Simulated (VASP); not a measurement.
SiS2: single point with PBE

SiS2:

```
CELL_PARAMETERS angstrom
3.28114 0.00000 0.00000
-1.64057 2.84155 0.00000
0.00000 0.00000 5.89254
ATOMIC_POSITIONS crystal
Si 0.00000 0.00000 0.00000
S 0.33333 0.66667 0.22289
S 0.66667 0.33333 0.77711
```

```
Program                : VASP 6.6.1
Task                   : single point
Functional             : PBE
Potentials or basis    : VASP PAW PBE potentials, release 64 (Si, S)
Cutoff                 : 500 eV
k mesh                 : 6 × 6 × 2
Occupations            : gaussian, width 0.01 eV
Spin                   : no spin polarisation
Dipole correction      : no
Further INCAR settings : ALGO = Normal; EDIFF = 1e-06; NBANDS = 15
```

- Pressure: 2.3 GPa
- Largest force: 0.109 eV/Å
- Band gap on the k mesh: 1.40 eV, indirect (least direct gap 1.96 eV)

Forces on the atoms (eV/Å):
```
Si   0.000  0.000  0.000
S    0.000  0.000  0.109
S    0.000  0.000 -0.109
```

Stress tensor (GPa, compression positive):
```
2.15 0.00 0.00
0.00 2.15 0.00
0.00 0.00 2.65
```

Levels at points of the mesh, in eV from the valence-band top:
```csv
k point,band 6,band 7,band 8,band 9,band 10,band 11
"(0.00, 0.00, 0.00)",-0.40,-0.40,-0.16,3.84,4.56,5.30
"(0.50, 0.00, 0.00)",-2.97,-1.25,-0.56,1.40,5.02,5.59
"(0.00, 0.00, 0.50)",-0.47,-0.42,-0.42,4.31,4.60,5.15
"(0.50, 0.00, 0.50)",-2.25,-1.10,-0.71,1.50,5.19,5.22
```

Run time: 13 s on 1 thread of Intel Xeon 8259CL, on a shared host, peak memory 0.16 GiB.

Caveat: the k points lie up to 0.53 Å⁻¹ apart; this functional lacks dispersion, which binds the layers, so the pressure and a relaxed spacing across them are unreliable. A k mesh can miss the band edges.
